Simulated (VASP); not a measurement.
# TiZnC4N4 (P-43m) in VASP: single point with PBE

Aim: the single point of TiZnC4N4 with PBE.

All numbers are computed with VASP 6.6.1; they aren't measurements. Logs are shortened: lines on timing, memory, paths and dates and some standing lists are left out, and cuts for length are marked.

**1. The cell of the first run**

It takes space group P-43m (No. 215, cubic). The conventional cell has a = 6.033 Å, b = 6.033 Å, c = 6.033 Å, α = 90.00°, β = 90.00°, γ = 90.00°. Within 2.7 Å of Ti (site symmetry -43m) lie 4 N at 2.04 Å. Zn (site symmetry -43m) has 4 C at 2.01 Å within 2.7 Å. Within 1.6 Å of C (site symmetry 3m) lie 1 N at 1.17 Å. Within 1.6 Å of N (site symmetry 3m) lie 1 C at 1.17 Å.

**2. Single point, PBE, collinear spin**

INCAR reads:

```
PREC     = Accurate       # precision mode
ENCUT    = 520            # plane-wave cutoff, eV
EDIFF    = 1E-7           # SCF threshold, eV
ISMEAR   = 0              # smearing method
SIGMA    = 0.02           # smearing width, eV
LREAL    = F              # projectors in reciprocal space
LASPH    = T              # aspherical terms in the spheres
NELM     = 150            # most SCF steps
ALGO     = Normal         # electronic algorithm
ISIF     = 2              # what is computed and relaxed
LWAVE    = F              # write WAVECAR
LCHARG   = F              # write CHGCAR
ISPIN    = 2              # spin polarisation
MAGMOM   = 1.14 0 0 0 0 0 0 0 0 0 # initial moments
LORBIT   = 11             # projections on sites
LMAXMIX  = 4              # l up to which the mixer works
GGA      = PE             # functional
NBANDS   = 45             # bands
```

KPOINTS reads:

```
regular mesh
0
Gamma
  6 6 6
```

POSCAR reads:

```
TiZnC4N4
1.0
    6.0333221138      0.0000000000      0.0000000000
    0.0000000000      6.0333221138      0.0000000000
    0.0000000000      0.0000000000      6.0333221138
Ti Zn C N
1 1 4 4
Direct
    0.5000000000      0.5000000000      0.5000000000
    0.0000000000      0.0000000000      0.0000000000
    0.1922358906      0.1922358906      0.1922358906
    0.1922358906      0.8077641094      0.8077641094
    0.8077641094      0.1922358906      0.8077641094
    0.8077641094      0.8077641094      0.1922358906
    0.3044105426      0.3044105426      0.3044105426
    0.3044105426      0.6955894574      0.6955894574
    0.6955894574      0.3044105426      0.6955894574
    0.6955894574      0.6955894574      0.3044105426
```

Potentials or basis: VASP PAW PBE potentials, release 64 (Ti_sv, Zn, C, N).

Launch:

```sh
$ cat potpaw_PBE.64/Ti_sv/POTCAR potpaw_PBE.64/Zn/POTCAR potpaw_PBE.64/C/POTCAR potpaw_PBE.64/N/POTCAR > POTCAR
$ mpirun -np 1 vasp_std > vasp.out
```

OUTCAR:

```text
PREC = Accurate
   ENCUT = 520
   EDIFF = 1E-7
   ISMEAR = 0
   LREAL = F
   LASPH = T
   NELM = 150
   ISIF = 2
   ISPIN = 2
   LORBIT = 11
   GGA = PE

 ion  position               nearest neighbor table
   1  0.500  0.500  0.500-   7 2.04   8 2.04   9 2.04  10 2.04
   2  0.000  0.000  0.000-   3 2.01   4 2.01   5 2.01   6 2.01
   3  0.192  0.192  0.192-   7 1.17   2 2.01
   4  0.192  0.808  0.808-   8 1.17   2 2.01
   5  0.808  0.192  0.808-   9 1.17   2 2.01
   6  0.808  0.808  0.192-  10 1.17   2 2.01
   7  0.304  0.304  0.304-   3 1.17   1 2.04
   8  0.304  0.696  0.696-   4 1.17   1 2.04
   9  0.696  0.304  0.696-   5 1.17   1 2.04
  10  0.696  0.696  0.304-   6 1.17   1 2.04

  LATTYP: Found a simple cubic cell.
 ALAT       =     6.0333221138

  Lattice vectors:

 A1 = (   6.0333221138,   0.0000000000,   0.0000000000)
 A2 = (   0.0000000000,   6.0333221138,   0.0000000000)
 A3 = (   0.0000000000,   0.0000000000,   6.0333221138)

Analysis of symmetry for initial positions (statically):
=====================================================================
 Subroutine PRICEL returns:
 Original cell was already a primitive cell.

 Routine SETGRP: Setting up the symmetry group for a
 simple cubic supercell.

 Subroutine GETGRP returns: Found 24 space group operations
 (whereof 24 operations were pure point group operations)
 out of a pool of 48 trial point group operations.

The static configuration has the point symmetry T_d .

Analysis of symmetry for dynamics (positions and initial velocities):
=====================================================================
 Subroutine PRICEL returns:
 Original cell was already a primitive cell.

 Routine SETGRP: Setting up the symmetry group for a
 simple cubic supercell.

 Subroutine GETGRP returns: Found 24 space group operations
 (whereof 24 operations were pure point group operations)
 out of a pool of 48 trial point group operations.

The dynamic configuration has the point symmetry T_d .

Analysis of structural, dynamic, and magnetic symmetry:
=====================================================================
 Subroutine PRICEL returns:
 Original cell was already a primitive cell.

 Routine SETGRP: Setting up the symmetry group for a
 simple cubic supercell.

 Subroutine GETGRP returns: Found 24 space group operations
 (whereof 24 operations were pure point group operations)
[... 159 lines left out ...]

  energy without entropy =      -77.81261424  energy(sigma->0) =      -77.81261424

 E-fermi :   0.5461     XC(G=0):  -6.8939

 val. band max:        0.2952219580   @ k =   0.5000   0.0000   0.0000
 cond. band min:       0.9858510063   @ k =   0.0000   0.0000   0.0000
 fundamental gap:      0.6906290483
 Fermi energy:         0.5461212378

 spin component 1

 k-point     1 :       0.0000    0.0000    0.0000
  band No.  band energies     occupation
      1     -57.3789      1.00000
      2     -33.7050      1.00000
      3     -33.7050      1.00000
      4     -33.7050      1.00000
      5     -18.8203      1.00000
      6     -18.7190      1.00000
[... 889 lines left out ...]
     41       4.0270      0.00000
     42       4.0270      0.00000
 Fermi energy:         0.5461212378

 spin component 2

 k-point     1 :       0.0000    0.0000    0.0000
  band No.  band energies     occupation
      1     -56.1089      1.00000
      2     -32.4383      1.00000
      3     -32.4383      1.00000
      4     -32.4383      1.00000
      5     -18.8011      1.00000
      6     -18.7015      1.00000
[... 889 lines left out ...]
     41       4.6415      0.00000
     42       4.6415      0.00000
 [bands above 42 left out]

------------------------ aborting loop because EDIFF is reached ----------------------------------------

  FORCE on cell =-STRESS in cart. coord.  units (eV):
  Direction    XX          YY          ZZ          XY          YZ          ZX
  --------------------------------------------------------------------------------------
  -------------------------------------------------------------------------------------
  Total        0.6076562      0.6076562      0.6076562      0.0000000      0.0000000      0.0000000
  in kB        4.4330127      4.4330127      4.4330127      0.0000000      0.0000000      0.0000000
  external PRESSURE =       4.4330127 kB  Pullay stress =       0.0000000 kB

 VOLUME and BASIS-vectors are now :
 -----------------------------------------------------------------------------
  energy-cutoff  :      520.00
  volume of cell :      219.62
      direct lattice vectors                 reciprocal lattice vectors
     6.033322114  0.000000000  0.000000000     0.165746165  0.000000000  0.000000000
     0.000000000  6.033322114  0.000000000     0.000000000  0.165746165  0.000000000
     0.000000000  0.000000000  6.033322114     0.000000000  0.000000000  0.165746165

 POSITION                                       TOTAL-FORCE (eV/Angst)
 -----------------------------------------------------------------------------------
      3.01666      3.01666      3.01666        -0.000000     -0.000000      0.000000
      0.00000      0.00000      0.00000        -0.000000     -0.000000      0.000000
      1.15982      1.15982      1.15982        -0.200324     -0.200324     -0.200324
      1.15982      4.87350      4.87350        -0.200324      0.200324      0.200324
      4.87350      1.15982      4.87350         0.200324     -0.200324      0.200324
      4.87350      4.87350      1.15982         0.200324      0.200324     -0.200324
      1.83661      1.83661      1.83661         0.207185      0.207185      0.207185
      1.83661      4.19672      4.19672         0.207185     -0.207185     -0.207185
      4.19672      1.83661      4.19672        -0.207185      0.207185     -0.207185
      4.19672      4.19672      1.83661        -0.207185     -0.207185      0.207185
 -----------------------------------------------------------------------------------
    total drift:                                0.000000      0.000000      0.000000

  FREE ENERGIE OF THE ION-ELECTRON SYSTEM (eV)
  ---------------------------------------------------
  free  energy   TOTEN  =       -77.8126142449 eV

  energy  without entropy=      -77.8126142449  energy(sigma->0) =      -77.81261424

 total charge

# of ion       s       p       d       tot
------------------------------------------
    1        2.162   6.124   1.975  10.261
    2        0.524   0.663   9.779  10.965
    3        0.959   1.612   0.000   2.570
    4        0.959   1.612   0.000   2.570
    5        0.959   1.612   0.000   2.570
    6        0.959   1.612   0.000   2.570
    7        1.305   2.608   0.000   3.913
    8        1.305   2.608   0.000   3.913
    9        1.305   2.608   0.000   3.913
   10        1.305   2.608   0.000   3.913
--------------------------------------------------
tot         11.740  23.665  11.754  47.159

 magnetization (x)

# of ion       s       p       d       tot
------------------------------------------
    1        0.009   0.008   1.321   1.339
    2       -0.004  -0.006   0.014   0.004
    3        0.005   0.066   0.000   0.071
    4        0.005   0.066   0.000   0.071
    5        0.005   0.066   0.000   0.071
    6        0.005   0.066   0.000   0.071
    7       -0.005  -0.032   0.000  -0.037
    8       -0.005  -0.032   0.000  -0.037
    9       -0.005  -0.032   0.000  -0.037
   10       -0.005  -0.032   0.000  -0.037
--------------------------------------------------
tot          0.006   0.139   1.335   1.480
```

OSZICAR:

```text
N       E                     dE             d eps       ncg     rms          rms(c)
DAV:   1     0.559148448237E+03    0.55915E+03   -0.26954E+04  3600   0.126E+03
DAV:   2    -0.194337577071E+01   -0.56109E+03   -0.53043E+03  4102   0.346E+02
DAV:   3    -0.845422402696E+02   -0.82599E+02   -0.81236E+02  5101   0.139E+02
DAV:   4    -0.895214654158E+02   -0.49792E+01   -0.49038E+01  5137   0.330E+01
DAV:   5    -0.897849596746E+02   -0.26349E+00   -0.26294E+00  5257   0.486E+00    0.241E+01
DAV:   6    -0.787989841586E+02    0.10986E+02   -0.33449E+01  5155   0.664E+01    0.166E+01
DAV:   7    -0.778744024101E+02    0.92458E+00   -0.12483E+01  4218   0.257E+01    0.855E+00
DAV:   8    -0.778241693603E+02    0.50233E-01   -0.12897E+00  4713   0.617E+00    0.420E+00
DAV:   9    -0.777935808597E+02    0.30589E-01   -0.24274E-01  4373   0.466E+00    0.157E+00
DAV:  10    -0.778102292556E+02   -0.16648E-01   -0.43185E-02  4337   0.107E+00    0.541E-01
DAV:  11    -0.778112104115E+02   -0.98116E-03   -0.53580E-03  5234   0.601E-01    0.242E-01
DAV:  12    -0.778122778451E+02   -0.10674E-02   -0.22672E-03  4162   0.265E-01    0.120E-01
DAV:  13    -0.778125421700E+02   -0.26432E-03   -0.29503E-04  4237   0.113E-01    0.563E-02
DAV:  14    -0.778125959249E+02   -0.53755E-04   -0.73671E-05  4248   0.510E-02    0.202E-02
DAV:  15    -0.778126091341E+02   -0.13209E-04   -0.11872E-05  4369   0.265E-02    0.941E-03
DAV:  16    -0.778126131023E+02   -0.39681E-05   -0.31799E-06  4032   0.134E-02    0.393E-03
DAV:  17    -0.778126142000E+02   -0.10978E-05   -0.14225E-06  4246   0.740E-03    0.149E-03
DAV:  18    -0.778126142449E+02   -0.44906E-07   -0.86674E-08  3519   0.214E-03
   1 F= -.77812614E+02 E0= -.77812614E+02  d E =-.351975E-72  mag=     2.0000
```

Wall time 9.9 min (1 thread of Intel Xeon 8481C, shared host); peak memory 0.58 GiB.

Results:

* Free energy: -77.8126 eV
* Pressure: 0.4 GPa
* Largest force: 0.359 eV/Å
* Band gap on the k mesh: 0.69 eV (least direct gap 0.86 eV)
* Net moment: 2.00 μB per cell
* Site moments: Ti +1.34; Zn +0.00; C +0.07; N -0.04 μB
* Valence electrons inside the program's atomic spheres: Ti 10.26; Zn 10.96; C 2.57; N 3.91

Forces in eV/Å, atoms in the order of the input:
```
Ti   0.000  0.000  0.000
Zn   0.000  0.000  0.000
C   -0.200 -0.200 -0.200
C   -0.200  0.200  0.200
C    0.200 -0.200  0.200
C    0.200  0.200 -0.200
N    0.207  0.207  0.207
N    0.207 -0.207 -0.207
N   -0.207  0.207 -0.207
N   -0.207 -0.207  0.207
```

Levels at points of the mesh, in eV from the valence-band top:
Spin up:
```
           k point  band 27  band 28  band 29  band 30  band 31  band 32  band 33  band 34  band 35  band 36
(0.00, 0.00, 0.00)    -4.32    -4.32    -4.32    -0.17    -0.17     0.69     0.69     0.69     3.26     3.46
(0.50, 0.00, 0.00)    -4.43    -4.30    -4.30    -0.20     0.00     1.08     1.14     1.14     2.65     2.65
(0.50, 0.50, 0.00)    -4.50    -4.29    -4.29    -0.17    -0.03     1.06     1.35     1.35     2.50     2.50
(0.50, 0.50, 0.50)    -4.37    -4.37    -4.37    -0.14    -0.14     1.06     1.06     1.06     3.29     3.29
```
Spin down:
```csv
k point,band 25,band 26,band 27,band 28,band 29,band 30,band 31,band 32,band 33,band 34
"(0.00, 0.00, 0.00)",-4.96,-4.96,-4.24,-4.24,-4.24,1.06,1.06,1.06,1.16,1.16
"(0.50, 0.00, 0.00)",-5.08,-5.07,-4.32,-4.22,-4.22,1.04,1.51,1.53,1.54,1.54
"(0.50, 0.50, 0.00)",-5.08,-4.82,-4.39,-4.21,-4.21,1.09,1.45,1.49,1.84,1.84
"(0.50, 0.50, 0.50)",-4.85,-4.85,-4.28,-4.28,-4.28,1.20,1.20,1.49,1.49,1.49
```
